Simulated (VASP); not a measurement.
The system is Ho2Sb2N.

```
Ho Sb N
1.0
     6.17142    0.00000    0.00000
    -3.08571    5.34461    0.00000
     0.00000    0.00000    7.84616
Ho Sb N
4 4 2
Direct
  0.33333 0.66667 0.65969
  0.33333 0.66667 0.34031
  0.66667 0.33333 0.34031
  0.66667 0.33333 0.65969
  0.50665 0.00000 0.00000
  0.00000 0.50665 0.00000
  0.49335 0.49335 0.00000
  0.00000 0.00000 0.00000
  0.00000 0.00000 0.78530
  0.00000 0.00000 0.21470
```

The cell was generated, and may not be a known phase.

| Item | Value |
| --- | --- |
| Program | VASP 6.6.1 |
| Task | relaxation of cell and atoms |
| Functional | PBE |
| Potentials or basis | VASP PAW PBE potentials, release 64 (Ho_3, Sb, N), 4f in core |
| Cutoff | 600 eV |
| k mesh | 3 × 3 × 2 |
| Occupations | gaussian, width 0.2 eV |
| Spin | no spin polarisation |

At the start: pressure 13.3 GPa; volume 25.88 Å³/atom.

Problem. Where does the relaxation end?

Solution. Over 20 steps the energy falls by 573.8 meV/atom and the volume is 31.66 Å³/atom (+22.3 %); space group P6/mmm (No. 191, to 0.1 Å) before, P-62m (No. 189, to 0.1 Å).

The path:
```tsv
step	energy change (eV)	largest force (eV/Å)	pressure (GPa)	volume (Å³)
1	0.0000	11.9878	13.25	258.80
2	-1.1930	1.2536	-7.49	343.71
3	-4.1151	2.0998	-3.02	292.82
4	-4.1686	2.1734	-2.53	290.31
5	-4.2166	2.3597	-1.15	284.09
6	-4.2183	2.3351	-1.35	284.89
7	-5.0090	1.3323	0.14	279.56
8	-5.3239	0.1454	3.60	271.89
9	-5.3432	0.2221	2.77	273.40
10	-5.5298	0.5903	-0.26	291.60
11	-5.5309	0.6443	-0.48	293.23
12	-5.6280	0.3868	-0.01	297.64
13	-5.6639	1.0711	1.66	306.68
14	-5.6864	0.1258	0.67	302.18
15	-5.6912	0.4679	1.05	304.11
16	-5.7208	0.5390	0.49	313.60
17	-5.7223	0.5699	0.36	316.35
18	-5.7340	0.1101	-0.37	318.06
19	-5.7349	0.1046	-0.22	317.69
20	-5.7378	0.0531	-0.07	316.59
```

Final structure:
```yaml
crystal:
  lattice:
    - [6.67287, 0.00000, 0.00000]
    - [-3.33643, 5.77887, 0.00000]
    - [0.00000, 0.00000, 8.21003]
  atoms:
    - { symbol: Ho, position: [0.33333, 0.66667, 0.71917] }
    - { symbol: Ho, position: [0.33333, 0.66667, 0.28083] }
    - { symbol: Ho, position: [0.66667, 0.33333, 0.28083] }
    - { symbol: Ho, position: [0.66667, 0.33333, 0.71917] }
    - { symbol: Sb, position: [0.50963, 0.00000, 0.00000] }
    - { symbol: Sb, position: [0.00000, 0.50963, 0.00000] }
    - { symbol: Sb, position: [0.49037, 0.49037, 0.00000] }
    - { symbol: Sb, position: [0.00000, 0.00000, 0.00000] }
    - { symbol: N, position: [0.00000, 0.00000, 0.76261] }
    - { symbol: N, position: [0.00000, 0.00000, 0.23739] }
```

Caveat: the k points lie up to 0.38 Å⁻¹ apart in the final cell, too coarse for converged energies and pressures of a metal; the volume moved by over 15 % at a fixed basis, so the end points are rough; the run has no spin polarisation; the relaxation stopped at a loose force limit of 0.08 eV/Å, so its end isn't a converged minimum.

Cost: the PBE cell relaxation behind this (10 atoms in its input) took 21 min of wall time on one MPI rank of Intel Xeon 6975P-C (Granite Rapids). Launch command: `mpirun -np 1 vasp_std > vasp.out`. The host was shared with other jobs.
